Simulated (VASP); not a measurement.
# CuO (Cccm) in VASP: single point with PBEsol

Aim: the single point of CuO with PBEsol.

All numbers are computed with VASP 6.6.1; they aren't measurements. Logs are shortened: lines on timing, memory, paths and dates and some standing lists are left out, and cuts for length are marked.

## Step 1: The cell of the first run

The structure is orthorhombic, space group Cccm (No. 66). Conventional cell: a = 4.082 Å, b = 4.102 Å, c = 5.094 Å, α = 90.00°, β = 90.00°, γ = 90.00°. Within 2.6 Å of Cu (site symmetry 2/m) lie 4 O at 1.93 Å. O (site symmetry 222) has 4 Cu at 1.93 Å and 2 O at 2.55 Å within 2.6 Å.

## Step 2: Single point, PBEsol

INCAR

```
SYSTEM = CuO
PREC = Accurate
ENCUT = 520
EDIFF = 1E-6
ISMEAR = 0
SIGMA = 0.1
LREAL = .FALSE.
LASPH = .TRUE.
NELM = 60
ALGO = Normal
ISIF = 2
LWAVE = .FALSE.
LCHARG = .FALSE.
GGA = PS
NBANDS = 25
```

KPOINTS

```
Automatic mesh
0
G
  8 8 4
  0 0 0
```

POSCAR

```
CuO
1.0
    2.0446041619     -2.0408126951      0.1617109963
    2.0446048741      2.0408136696      0.1617018872
   -0.4014843913     -0.0000136279      5.0783267344
Cu O
2 2
Direct
   -0.0160089677      0.4730765026      0.0013128072
    0.4839918441     -0.0269147490      0.5013127599
    0.4839829951      0.4730905061      0.2513124385
    0.4839983582      0.4730796157      0.7513137149
```

Potentials or basis: VASP PAW PBE potentials, release 64 (Cu, O).

Started as:

```bash
$ cat potpaw_PBE.64/Cu/POTCAR potpaw_PBE.64/O/POTCAR > POTCAR
$ mpirun -np 1 vasp_std > vasp.out
```

OUTCAR:

```text
SYSTEM = CuO
   PREC = Accurate
   ENCUT = 520
   EDIFF = 1E-6
   ISMEAR = 0
   LREAL = .FALSE.
   LASPH = .TRUE.
   NELM = 60
   ISIF = 2
   GGA = PS

 ion  position               nearest neighbor table
   1  0.984  0.473  0.001-   4 1.93   3 1.93   4 1.93   3 1.93
   2  0.484  0.973  0.501-   3 1.93   4 1.93   3 1.93   4 1.93
   3  0.484  0.473  0.251-   1 1.93   2 1.93   1 1.93   2 1.93
   4  0.484  0.473  0.751-   1 1.93   2 1.93   1 1.93   2 1.93

  LATTYP: Found a simple monoclinic cell.
 ALAT       =     4.0816263647
 B/A-ratio  =     1.2480741536
 C/A-ratio  =     1.5819291051
 COS(beta)  =    -0.9482094447

  Lattice vectors:

 A1 = (   0.0000007122,   4.0816263647,  -0.0000091091)
 A2 = (   0.4014843913,   0.0000136279,  -5.0783267344)
 A3 = (  -2.0446055863,  -6.1224400343,  -0.1616927781)

Analysis of symmetry for initial positions (statically):
=====================================================================
 Subroutine PRICEL returns:
 Original cell was already a primitive cell.

 Routine SETGRP: Setting up the symmetry group for a
 simple monoclinic supercell.

 Subroutine GETGRP returns: Found  1 space group operations
 (whereof  1 operations were pure point group operations)
 out of a pool of  4 trial point group operations.

The static configuration has the point symmetry C_1 .

Analysis of symmetry for dynamics (positions and initial velocities):
=====================================================================
 Subroutine PRICEL returns:
 Original cell was already a primitive cell.

 Routine SETGRP: Setting up the symmetry group for a
 simple monoclinic supercell.

 Subroutine GETGRP returns: Found  1 space group operations
 (whereof  1 operations were pure point group operations)
 out of a pool of  4 trial point group operations.

The dynamic configuration has the point symmetry C_1 .

 Subroutine INISYM returns: Found  1 space group operations
 (whereof  1 operations are pure point group operations),
 and found     1 'primitive' translations

----------------------------------------------------------------------------------------

                                     Primitive cell

  volume of cell :      42.6452

  direct lattice vectors                    reciprocal lattice vectors
     2.044604162 -2.040812695  0.161710996     0.243026614 -0.245000377  0.019212638
     2.044604874  2.040813670  0.161701887     0.243026394  0.245000378  0.019213936
    -0.401484391 -0.000013628  5.078326734    -0.015477126  0.000000439  0.195691657

  length of vectors
     2.893349803  2.893350484  5.094172370     0.345624428  0.345624346  0.196302741

  position of ions in fractional coordinates (direct lattice)
     0.983991032  0.473076503  0.001312807
     0.483991844  0.973085251  0.501312760
     0.483982995  0.473090506  0.251312439
     0.483998358  0.473079616  0.751313715

  ion indices of the primitive-cell ions
   primitive index   ion index
                 1           1
                 2           2
                 3           3
                 4           4

----------------------------------------------------------------------------------------

 KPOINTS: Automatic mesh

Automatic generation of k-mesh.
 Grid dimensions read from file:
 generate k-points for:    8    8    4

 Generating k-lattice:

  Cartesian coordinates                     Fractional coordinates (reciprocal lattice)
     0.030378327 -0.030625047  0.002401580     0.125000000 -0.000000000 -0.000000000
     0.030378299  0.030625047  0.002401742     0.000000000  0.125000000  0.000000000
    -0.003869281  0.000000110  0.048922914    -0.000000000  0.000000000  0.250000000

  Length of vectors
     0.043203053  0.043203043  0.049075685

  Shift w.r.t. Gamma in fractional coordinates (k-lattice)
     0.000000000  0.000000000  0.000000000

 Subroutine IBZKPT returns following result:
 ===========================================

 Found    132 irreducible k-points:

 Following reciprocal coordinates:
            Coordinates               Weight
  0.000000  0.000000  0.000000      1.000000
  0.125000 -0.000000  0.000000      2.000000
  0.250000 -0.000000  0.000000      2.000000
  0.375000 -0.000000  0.000000      2.000000
  0.500000 -0.000000  0.000000      1.000000
  0.000000  0.125000  0.000000      2.000000
[... 16 lines left out ...]
  0.125000  0.375000  0.000000      2.000000
  0.250000  0.375000  0.000000      2.000000
 [... further k-points ...]
   k-points           NKPTS =    132   k-points in BZ     NKDIM =    132   number of bands    NBANDS=     25
   number of dos      NEDOS =    301   number of ions     NIONS =      4
   total plane-waves  NPLWV =  23040
   dimension x,y,z NGX =    24 NGY =   24 NGZ =   40
   dimension x,y,z NGXF=    48 NGYF=   48 NGZF=   80
   ions per type =               2   2
   NGX,Y,Z   is equivalent  to a cutoff of  13.79, 13.79, 13.05 a.u.
   NGXF,Y,Z  is equivalent  to a cutoff of  27.58, 27.58, 26.11 a.u.
 SYSTEM =  CuO
   PREC   = accura    normal or accurate (medium, high low for compatibility)
   ISTART =      0    job   : 0-new  1-cont  2-samecut
   ICHARG =      2    charge: 1-file 2-atom 10-const
   ISPIN  =      1    spin polarized calculation?
   LNONCOLLINEAR =      F non collinear calculations
   LSORBIT =      F    spin-orbit coupling
   LASPH  =      T    aspherical Exc in radial PAW
   ENCUT  =  520.0 eV  38.22 Ry    6.18 a.u.   5.38  5.38  9.47*2*pi/ulx,y,z
   NELM   =     60;   NELMIN=  2; NELMDL= -5     # of ELM steps
   EDIFF  = 0.1E-05   stopping-criterion for ELM
   LREAL  =      F    real-space projection
   EDIFFG = 0.1E-04   stopping-criterion for IOM
   NSW    =      0    number of steps for IOM
   IBRION =     -1    ionic relax: 0-MD 1-quasi-New 2-CG
   NFREE  =      0    steps in history (QN), initial steepest desc. (CG)
   ISIF   =      2    stress and relaxation
   ISYM   =      2    0-nonsym 1-usesym 2-fastsym
   POTIM  = 0.5000    time-step for ionic-motion
   TEBEG  =    0.0;   TEEND  =   0.0 temperature during run
   PSTRESS=    0.0 pullay stress
   NELECT =      34.0000    total number of electrons
   NUPDOWN=      -1.0000    fix difference up-down
   EMIN   =  10.00;   EMAX   =-10.00  energy-range for DOS
   EFERMI =   0.00;   METHOD = LEGACY
   ISMEAR =     0;   SIGMA  =   0.10  broadening in eV -4-tet -1-fermi 0-gaus
   EFERMI_NEDOS =   21; number of points for ismear=-14 and -15
   IALGO  =     38    algorithm
   IMIX   =      4    mixing-type and parameters
     AMIX     =   0.40;   BMIX     =  1.00
     AMIX_MAG =   1.60;   BMIX_MAG =  1.00
  volume/ion in A,a.u.               =      10.66        71.95
  Fermi-wavevector in a.u.,A,eV,Ry     =   1.518021  2.868643 31.353090  2.304387
  Thomas-Fermi vector in A             =   2.627198
   LORBIT       =      0    0 simple, 1 ext, 2 COOP (PROOUT), +10 PAW based schemes
   GGA     = PS    functional components
   LHFCALC =     F    Hartree Fock is set to
   AEXX    =    0.0000 exact exchange contribution
   IVDW    =     0    specifies the selected vdW correction
   LEPSILON=     F    determine dielectric tensor
   LRPA    =     F    only Hartree local field effects (RPA)
 non-spin polarized calculation
 Gauss-broadening in eV      SIGMA  =   0.10
  energy-cutoff  :      520.00
  volume of cell :       42.65
 maximum number of plane-waves:      1167
 NGX is ok and might be reduce to    24

 number of electron      33.9999992 magnetization

 Free energy of the ion-electron system (eV)
  ---------------------------------------------------
  ext. energy  EPLUGINS =         0.00000000
  ---------------------------------------------------
  free energy    TOTEN  =       -21.49287575 eV

  energy without entropy =      -21.48468498  energy(sigma->0) =      -21.48878037

 E-fermi :   5.2464     XC(G=0): -11.8073

 val. band max:        5.2408120371   @ k =   0.5000  -0.0000   0.2500
 cond. band min:       5.2532668152   @ k =  -0.2500   0.1250   0.5000
 fundamental gap:      0.0124547781
 Fermi energy:         5.2463804141

 k-point     1 :       0.0000    0.0000    0.0000
  band No.  band energies     occupation
      1     -14.8601      2.00000
      2     -13.4284      2.00000
      3      -3.3362      2.00000
      4      -0.5011      2.00000
      5      -0.4904      2.00000
      6       1.2564      2.00000
[... 17 lines left out ...]
     24      19.8719      0.00000
     25      20.0710      0.00000

 k-point     2 :       0.1250   -0.0000    0.0000
  band No.  band energies     occupation
      1     -14.7708      2.00000
      2     -13.4018      2.00000
      3      -3.1874      2.00000
      4      -0.5784      2.00000
      5      -0.4528      2.00000
      6       0.4463      2.00000
[... 17 lines left out ...]
     24      20.1454      0.00000
     25      20.1643      0.00000

 k-point     3 :       0.2500   -0.0000    0.0000
  band No.  band energies     occupation
      1     -14.5450      2.00000
      2     -13.3370      2.00000
      3      -2.8051      2.00000
      4      -0.8484      2.00000
      5      -0.7092      2.00000
      6      -0.3463      2.00000
[... 17 lines left out ...]
     24      19.9156      0.00000
     25      20.4817      0.00000

 k-point     4 :       0.3750   -0.0000    0.0000
  band No.  band energies     occupation
      1     -14.3018      2.00000
      2     -13.2709      2.00000
      3      -2.3854      2.00000
      4      -1.8703      2.00000
      5      -0.7303      2.00000
      6      -0.2347      2.00000
[... 17 lines left out ...]
     24      18.7175      0.00000
     25      20.2112      0.00000
[... 477 lines left out ...]
 k-point    22 :      -0.0000    0.3750    0.0000
  band No.  band energies     occupation
      1     -14.3018      2.00000
      2     -13.2709      2.00000
      3      -2.3854      2.00000
      4      -1.8703      2.00000
      5      -0.7303      2.00000
      6      -0.2347      2.00000
[... 17 lines left out ...]
     24      18.7175      0.00000
     25      20.2112      0.00000

 k-point    23 :       0.1250    0.3750    0.0000
  band No.  band energies     occupation
      1     -14.2205      2.00000
      2     -13.2513      2.00000
      3      -2.2303      2.00000
      4      -1.7995      2.00000
      5      -0.6455      2.00000
      6      -0.3167      2.00000
[... 17 lines left out ...]
     24      18.9094      0.00000
     25      19.1454      0.00000

 k-point    24 :       0.2500    0.3750    0.0000
  band No.  band energies     occupation
      1     -14.0147      2.00000
      2     -13.2034      2.00000
      3      -1.8232      2.00000
      4      -1.6354      2.00000
      5      -0.5787      2.00000
      6      -0.5567      2.00000
[... 17 lines left out ...]
     24      17.5215      0.00000
     25      20.1877      0.00000

 [... further k-points ...]

------------------------ aborting loop because EDIFF is reached ----------------------------------------

  FORCE on cell =-STRESS in cart. coord.  units (eV):
  Direction    XX          YY          ZZ          XY          YZ          ZX
  --------------------------------------------------------------------------------------
  -------------------------------------------------------------------------------------
  Total        0.1529396      0.1663202      0.2767147     -0.0007722      0.0005534     -0.0100198
  in kB        5.7459305      6.2486390     10.3961525     -0.0290126      0.0207920     -0.3764419
  external PRESSURE =       7.4635740 kB  Pullay stress =       0.0000000 kB

 VOLUME and BASIS-vectors are now :
 -----------------------------------------------------------------------------
  energy-cutoff  :      520.00
  volume of cell :       42.65
      direct lattice vectors                 reciprocal lattice vectors
     2.044604162 -2.040812695  0.161710996     0.243026614 -0.245000377  0.019212638
     2.044604874  2.040813670  0.161701887     0.243026394  0.245000378  0.019213936
    -0.401484391 -0.000013628  5.078326734    -0.015477126  0.000000439  0.195691657

 POSITION                                       TOTAL-FORCE (eV/Angst)
 -----------------------------------------------------------------------------------
      2.97860     -1.04268      0.24229         0.000021     -0.000259      0.000526
      2.77788      0.99814      2.78145        -0.000030     -0.000362      0.000403
      1.85594     -0.02223      1.43101        -0.000011      0.000341     -0.000426
      1.65521     -0.02229      3.97018         0.000020      0.000280     -0.000503
 -----------------------------------------------------------------------------------
    total drift:                               -0.000034     -0.001836      0.000861

  FREE ENERGIE OF THE ION-ELECTRON SYSTEM (eV)
  ---------------------------------------------------
  free  energy   TOTEN  =       -21.4928757539 eV

  energy  without entropy=      -21.4846849810  energy(sigma->0) =      -21.48878037
```

It took 1.7 min on 1 thread of Intel Xeon Platinum 8488C (Sapphire Rapids), shared host; peak memory 0.24 GiB.

What came out:

```
Free energy            : -21.4929 eV
Pressure               : 0.7 GPa
Band gap on the k mesh : zero (bands 17 and 18 overlap by 1.21 eV)
```

Caveat: the PAW data sets were made with another functional, which shifts forces and pressure a little; semilocal functionals often make such compounds metallic where correlation or magnetic order opens a gap, which also shifts bond lengths. With open d or f shells a metallic result of PBEsol can be an artefact of self-interaction; +U or a hybrid may open a gap.
